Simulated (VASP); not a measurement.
# C (Fm-3m) in VASP: single point with r2SCAN

Aim: the single point of C with r2SCAN.

All numbers are computed with VASP 6.6.1; they aren't measurements. Logs are shortened: lines on timing, memory, paths and dates and some standing lists are left out, and cuts for length are marked.

## (1) The cell of the first run

The structure is cubic, space group Fm-3m (No. 225). The conventional cell has a = 3.114 Å, b = 3.114 Å, c = 3.114 Å, α = 90.00°, β = 90.00°, γ = 90.00°. C (site symmetry m-3m) has 12 C at 2.20 Å within 2.9 Å.

## (2) Single point, r2SCAN

Contents of POSCAR:

```
C
1.0
    0.0000000000      1.5569792342      1.5569792342
    1.5569792342      0.0000000000      1.5569792342
    1.5569792342      1.5569792342      0.0000000000
C
1
Direct
    0.0000000000      0.0000000000      0.0000000000
```

Contents of INCAR.step1:

```
ALGO = Normal
EDIFF = 1E-5
ENCUT = 660
GGA = PE
GGA_COMPAT = False
ISMEAR = 0
LASPH = True
LCHARG = False
LREAL = False
LWAVE = True
NBANDS = 8
NELM = 120
PREC = Accurate
SIGMA = 0.1
```

Contents of INCAR.step2:

```
ALGO = Normal
EDIFF = 1E-6
ENCUT = 660
GGA_COMPAT = False
ISIF = 2
ISMEAR = 0
ISTART = 1
LASPH = True
LCHARG = True
LELF = True
LMIXTAU = True
LREAL = False
LVHAR = True
LWAVE = False
METAGGA = R2SCAN
NBANDS = 8
NELM = 120
PREC = Accurate
SIGMA = 0.1
```

Contents of KPOINTS:

```
k-points
0
Gamma
  8 8 8
```

Potentials or basis: VASP PAW PBE potentials, release 64 (C).

Run with:

```
cat potpaw_PBE.64/C/POTCAR > POTCAR
cp INCAR.step1 INCAR
mpirun -np 1 vasp_std > vasp.out
cp INCAR.step2 INCAR
mpirun -np 1 vasp_std > vasp.out
```

OUTCAR:

```text
EDIFF = 1E-6
   ENCUT = 660
   ISIF = 2
   ISMEAR = 0
   ISTART = 1
   LASPH = True
   LREAL = False
   METAGGA = R2SCAN
   NELM = 120
   PREC = Accurate

 ion  position               nearest neighbor table
   1  0.000  0.000  0.000-

  LATTYP: Found a face centered cubic cell.
 ALAT       =     3.1139584684

  Lattice vectors:

 A1 = (   0.0000000000,   1.5569792342,   1.5569792342)
 A2 = (   1.5569792342,   0.0000000000,   1.5569792342)
 A3 = (   1.5569792342,   1.5569792342,   0.0000000000)

Analysis of symmetry for initial positions (statically):
=====================================================================
 Subroutine PRICEL returns:
 Original cell was already a primitive cell.

 Routine SETGRP: Setting up the symmetry group for a
 face centered cubic supercell.

 Subroutine GETGRP returns: Found 48 space group operations
 (whereof 48 operations were pure point group operations)
 out of a pool of 48 trial point group operations.

The static configuration has the point symmetry O_h .

Analysis of symmetry for dynamics (positions and initial velocities):
=====================================================================
 Subroutine PRICEL returns:
 Original cell was already a primitive cell.

 Routine SETGRP: Setting up the symmetry group for a
 face centered cubic supercell.

 Subroutine GETGRP returns: Found 48 space group operations
 (whereof 48 operations were pure point group operations)
 out of a pool of 48 trial point group operations.

The dynamic configuration has the point symmetry O_h .

 Subroutine INISYM returns: Found 48 space group operations
 (whereof 48 operations are pure point group operations),
 and found     1 'primitive' translations

----------------------------------------------------------------------------------------

                                     Primitive cell

  volume of cell :       7.5488

  direct lattice vectors                    reciprocal lattice vectors
     0.000000000  1.556979234  1.556979234    -0.321134662  0.321134662  0.321134662
     1.556979234  0.000000000  1.556979234     0.321134662 -0.321134662  0.321134662
     1.556979234  1.556979234  0.000000000     0.321134662  0.321134662 -0.321134662

  length of vectors
     2.201901149  2.201901149  2.201901149     0.556221551  0.556221551  0.556221551

  position of ions in fractional coordinates (direct lattice)
     0.000000000  0.000000000  0.000000000

  ion indices of the primitive-cell ions
   primitive index   ion index
                 1           1

----------------------------------------------------------------------------------------

 KPOINTS: k-points

Automatic generation of k-mesh.
 Grid dimensions read from file:
 generate k-points for:    8    8    8

 Generating k-lattice:

  Cartesian coordinates                     Fractional coordinates (reciprocal lattice)
    -0.040141833  0.040141833  0.040141833     0.125000000  0.000000000  0.000000000
     0.040141833 -0.040141833  0.040141833     0.000000000  0.125000000  0.000000000
     0.040141833  0.040141833 -0.040141833     0.000000000  0.000000000  0.125000000

  Length of vectors
     0.069527694  0.069527694  0.069527694

  Shift w.r.t. Gamma in fractional coordinates (k-lattice)
     0.000000000  0.000000000  0.000000000

 Subroutine IBZKPT returns following result:
 ===========================================

 Found     29 irreducible k-points:

 Following reciprocal coordinates:
            Coordinates               Weight
  0.000000  0.000000  0.000000      1.000000
  0.125000  0.000000  0.000000      8.000000
  0.250000  0.000000  0.000000      8.000000
  0.375000  0.000000  0.000000      8.000000
  0.500000  0.000000  0.000000      4.000000
  0.125000  0.125000  0.000000      6.000000
[... 16 lines left out ...]
  0.500000  0.250000  0.125000     48.000000
 -0.375000  0.250000  0.125000     24.000000
 [... further k-points ...]
   k-points           NKPTS =     29   k-points in BZ     NKDIM =     29   number of bands    NBANDS=      8
   number of dos      NEDOS =    301   number of ions     NIONS =      1
   total plane-waves  NPLWV =   5832
   dimension x,y,z NGX =    18 NGY =   18 NGZ =   18
   dimension x,y,z NGXF=    36 NGYF=   36 NGZF=   36
   ions per type =               1
   NGX,Y,Z   is equivalent  to a cutoff of  13.59, 13.59, 13.59 a.u.
   NGXF,Y,Z  is equivalent  to a cutoff of  27.18, 27.18, 27.18 a.u.
 SYSTEM =  unknown system
   PREC   = accura    normal or accurate (medium, high low for compatibility)
   ISTART =      1    job   : 0-new  1-cont  2-samecut
   ICHARG =      0    charge: 1-file 2-atom 10-const
   ISPIN  =      1    spin polarized calculation?
   LNONCOLLINEAR =      F non collinear calculations
   LSORBIT =      F    spin-orbit coupling
   LASPH  =      T    aspherical Exc in radial PAW
   ENCUT  =  660.0 eV  48.51 Ry    6.96 a.u.   4.61  4.61  4.61*2*pi/ulx,y,z
   NELM   =    120;   NELMIN=  2; NELMDL=  0     # of ELM steps
   EDIFF  = 0.1E-05   stopping-criterion for ELM
   LREAL  =      F    real-space projection
   EDIFFG = 0.1E-04   stopping-criterion for IOM
   NSW    =      0    number of steps for IOM
   IBRION =     -1    ionic relax: 0-MD 1-quasi-New 2-CG
   NFREE  =      0    steps in history (QN), initial steepest desc. (CG)
   ISIF   =      2    stress and relaxation
   ISYM   =      2    0-nonsym 1-usesym 2-fastsym
   POTIM  = 0.5000    time-step for ionic-motion
   TEBEG  =    0.0;   TEEND  =   0.0 temperature during run
   PSTRESS=    0.0 pullay stress
   NELECT =       4.0000    total number of electrons
   NUPDOWN=      -1.0000    fix difference up-down
   EMIN   =  10.00;   EMAX   =-10.00  energy-range for DOS
   EFERMI =   0.00;   METHOD = LEGACY
   ISMEAR =     0;   SIGMA  =   0.10  broadening in eV -4-tet -1-fermi 0-gaus
   EFERMI_NEDOS =   21; number of points for ismear=-14 and -15
   IALGO  =     38    algorithm
   IMIX   =      4    mixing-type and parameters
     AMIX     =   0.40;   BMIX     =  1.00
     AMIX_MAG =   1.60;   BMIX_MAG =  1.00
  volume/ion in A,a.u.               =       7.55        50.94
  Fermi-wavevector in a.u.,A,eV,Ry     =   1.324754  2.503423 23.877871  1.754974
  Thomas-Fermi vector in A             =   2.454266
   LORBIT       =      0    0 simple, 1 ext, 2 COOP (PROOUT), +10 PAW based schemes
   METAGGA = R2SCAN    functional components
   LHFCALC =     F    Hartree Fock is set to
   AEXX    =    0.0000 exact exchange contribution
   IVDW    =     0    specifies the selected vdW correction
   LEPSILON=     F    determine dielectric tensor
   LRPA    =     F    only Hartree local field effects (RPA)
 non-spin polarized calculation
 Gauss-broadening in eV      SIGMA  =   0.10
  energy-cutoff  :      660.00
  volume of cell :        7.55
 maximum number of plane-waves:       303
   NGX =  9   NGY =  9   NGZ =  9

 number of electron       4.0000000 magnetization

 Free energy of the ion-electron system (eV)
  ---------------------------------------------------
  ext. energy  EPLUGINS =         0.00000000
  ---------------------------------------------------
  free energy    TOTEN  =        -5.12492501 eV

  energy without entropy =       -5.11924738  energy(sigma->0) =       -5.12208619

 E-fermi :   7.2738     XC(G=0): -13.5204

 val. band max:        7.2296274960   @ k =  -0.3750   0.2500   0.0000
 cond. band min:       7.2936834526   @ k =  -0.3750   0.5000   0.1250
 fundamental gap:      0.0640559565
 Fermi energy:         7.2737983251

 k-point     1 :       0.0000    0.0000    0.0000
  band No.  band energies     occupation
      1     -12.2705      2.00000
      2      15.5786      0.00000
      3      15.5786      0.00000
      4      15.5786      0.00000
      5      38.0716      0.00000
      6      38.0716      0.00000
      7      38.0716      0.00000
      8      39.1591      0.00000

 k-point     2 :       0.1250    0.0000    0.0000
  band No.  band energies     occupation
      1     -11.6277      2.00000
      2      13.6286      0.00000
      3      15.2587      0.00000
      4      15.2587      0.00000
      5      34.8205      0.00000
      6      38.8596      0.00000
      7      38.8596      0.00000
      8      39.0436      0.00000

 k-point     3 :       0.2500    0.0000    0.0000
  band No.  band energies     occupation
      1      -9.7102      2.00000
      2       8.8001      0.00000
      3      14.5780      0.00000
      4      14.5780      0.00000
      5      32.8599      0.00000
      6      38.3780      0.00000
      7      38.3780      0.00000
      8      38.5378      0.00000

 k-point     4 :       0.3750    0.0000    0.0000
  band No.  band energies     occupation
      1      -6.5657      2.00000
      2       3.1303      2.00000
      3      13.9974      0.00000
      4      13.9974      0.00000
      5      32.4691      0.00000
      6      36.3344      0.00000
      7      36.3344      0.00000
      8      37.6839      0.00000

 k-point     5 :       0.5000    0.0000    0.0000
  band No.  band energies     occupation
      1      -2.8843      2.00000
      2      -1.4980      2.00000
      3      13.7803      0.00000
      4      13.7803      0.00000
      5      32.4904      0.00000
      6      35.5014      0.00000
      7      35.5014      0.00000
      8      37.2374      0.00000

 k-point     6 :       0.1250    0.1250    0.0000
  band No.  band energies     occupation
      1     -11.4140      2.00000
      2      14.4088      0.00000
      3      14.4088      0.00000
      4      14.6022      0.00000
      5      33.0514      0.00000
      6      37.4558      0.00000
      7      39.9577      0.00000
      8      39.9577      0.00000

 k-point     7 :       0.2500    0.1250    0.0000
  band No.  band energies     occupation
      1      -9.9235      2.00000
      2      10.7829      0.00000
      3      13.4338      0.00000
      4      14.2479      0.00000
      5      31.3889      0.00000
      6      34.1695      0.00000
      7      40.6429      0.00000
      8      40.9303      0.00000
[... 133 lines left out ...]
 k-point    20 :      -0.3750    0.3750    0.0000
  band No.  band energies     occupation
      1       1.1977      2.00000
      2       2.0529      2.00000
      3       4.1762      2.00000
      4      10.8337      0.00000
      5      24.8586      0.00000
      6      32.0111      0.00000
      7      41.5677      0.00000
      8      45.4097      0.00000

 k-point    21 :       0.5000    0.5000    0.0000
  band No.  band energies     occupation
      1       0.3335      2.00000
      2       1.1157      2.00000
      3       9.6282      0.00000
      4       9.6282      0.00000
      5      22.7555      0.00000
      6      24.1157      0.00000
      7      45.9379      0.00000
      8      52.0689      0.00000

 k-point    22 :       0.3750    0.2500    0.1250
  band No.  band energies     occupation
      1      -8.0272      2.00000
      2       9.3073      0.00000
      3      10.1413      0.00000
      4      13.5581      0.00000
      5      30.9237      0.00000
      6      31.0602      0.00000
      7      39.9772      0.00000
      8      43.4761      0.00000

 k-point    23 :       0.5000    0.2500    0.1250
  band No.  band energies     occupation
      1      -4.9323      2.00000
      2       4.5095      2.00000
      3       9.3337      0.00000
      4      12.2469      0.00000
      5      29.1347      0.00000
      6      33.1073      0.00000
      7      38.9043      0.00000
      8      41.9225      0.00000

 k-point    24 :      -0.3750    0.2500    0.1250
  band No.  band energies     occupation
      1      -1.4311      2.00000
      2       0.1801      2.00000
      3       9.3654      0.00000
      4      11.4970      0.00000
      5      28.5761      0.00000
      6      34.2512      0.00000
      7      39.4944      0.00000
      8      40.3695      0.00000

 [... further k-points ...]

------------------------ aborting loop because EDIFF is reached ----------------------------------------

  FORCE on cell =-STRESS in cart. coord.  units (eV):
  Direction    XX          YY          ZZ          XY          YZ          ZX
  --------------------------------------------------------------------------------------
  -------------------------------------------------------------------------------------
  Total       -0.0037171     -0.0037171     -0.0037171      0.0000000      0.0000000     -0.0000000
  in kB       -0.7889258     -0.7889258     -0.7889258      0.0000000      0.0000000     -0.0000000
  external PRESSURE =      -0.7889258 kB  Pullay stress =       0.0000000 kB

 VOLUME and BASIS-vectors are now :
 -----------------------------------------------------------------------------
  energy-cutoff  :      660.00
  volume of cell :        7.55
      direct lattice vectors                 reciprocal lattice vectors
     0.000000000  1.556979234  1.556979234    -0.321134662  0.321134662  0.321134662
     1.556979234  0.000000000  1.556979234     0.321134662 -0.321134662  0.321134662
     1.556979234  1.556979234  0.000000000     0.321134662  0.321134662 -0.321134662

 POSITION                                       TOTAL-FORCE (eV/Angst)
 -----------------------------------------------------------------------------------
      0.00000      0.00000      0.00000         0.000000      0.000000      0.000000
 -----------------------------------------------------------------------------------
    total drift:                                0.000000     -0.000000      0.000000

  FREE ENERGIE OF THE ION-ELECTRON SYSTEM (eV)
  ---------------------------------------------------
  free  energy   TOTEN  =        -5.1249250098 eV

  energy  without entropy=       -5.1192473750  energy(sigma->0) =       -5.12208619
```

It used 9.3 s of CPU time on 1 thread of Intel(R) Xeon(R) Processor (Emerald Rapids) (shared host).

Results:

```yaml
Free_energy: -5.1249 eV
Pressure: -0.1 GPa
Band_gap_on_the_k_mesh: zero (bands 2 and 3 overlap by 11.89 eV)
```

Levels at points of the mesh, in eV from the Fermi level:
```tsv
k point	band 1	band 2	band 3	band 4	band 5	band 6	band 7
(0.00, 0.00, 0.00)	-19.54	8.30	8.30	8.30	30.80	30.80	30.80
(0.50, 0.00, 0.00)	-10.16	-8.77	6.51	6.51	25.22	28.23	28.23
(0.50, 0.50, 0.00)	-6.94	-6.16	2.35	2.35	15.48	16.84	38.66
```

Caveat: the k points lie up to 0.44 Å⁻¹ apart, too coarse for converged energies and pressures of a metal; the PAW data sets were made with another functional, which shifts forces and pressure a little.

The gap in the log of VASP goes by the Fermi energy; the results here count the filled bands.